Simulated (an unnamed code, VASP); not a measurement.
SrAl3O2: VASP beside the unnamed code

```
Sr Al O
1.0
     4.30603    0.00000    0.00000
    -2.15301    3.72913    0.00000
     0.00000    0.00000    6.91332
Sr Al O
1 3 2
Cartesian
  0.0000 0.0000 0.0000
  2.1530 1.2430 2.4722
  0.0000 2.4861 4.4412
  0.0000 0.0000 3.4567
  2.1530 1.2430 5.1409
  0.0000 2.4861 1.7724
```

Change from the starting cell: species swapped into the Li3LaBi2 type (P-3m1, No. 164).

Alike in both runs: task relaxation of cell and atoms; functional PBE; k mesh 6 × 6 × 4; occupations gaussian, width 0.1 eV; no spin polarisation.

```csv
,VASP,unnamed code
version,VASP 6.6.1,unnamed code
potentials or method,"VASP PAW PBE potentials, release 64 (Sr_sv, Al, O), cutoff 600 eV","scalar-relativistic, plane waves, PAW"
valence electrons in the cell,31,31
```

|  | VASP | unnamed code | unnamed code less VASP |
| --- | --- | --- | --- |
| gap on the k mesh at the Fermi level, each at its own relaxed structure (eV) | none | none | - |
| relaxed volume (Å³/atom) | 13.92 | 14.13 | +0.204 |
| relaxed cell length with the largest relative difference (Å) | 9.943 | 10.346 | +0.4024 |

A gap of «none» marks a metal or a gap that the smearing closes.

Noted on VASP's run: the volume moved by over 15 %.

How long it took:

- unnamed code: 133 s of wall time on 1 thread of an Intel Xeon at 2.7 GHz, started by `dft run input.yaml --threads 1 --pin off --max-ram 2560MiB --backend cpu --events-out ev --progress --plain --runs-dir out`.

Each time is that of a single run on a shared host, so it is rough. The unnamed code's time covers its whole relaxation, of 25 steps. The unnamed code was a development build.
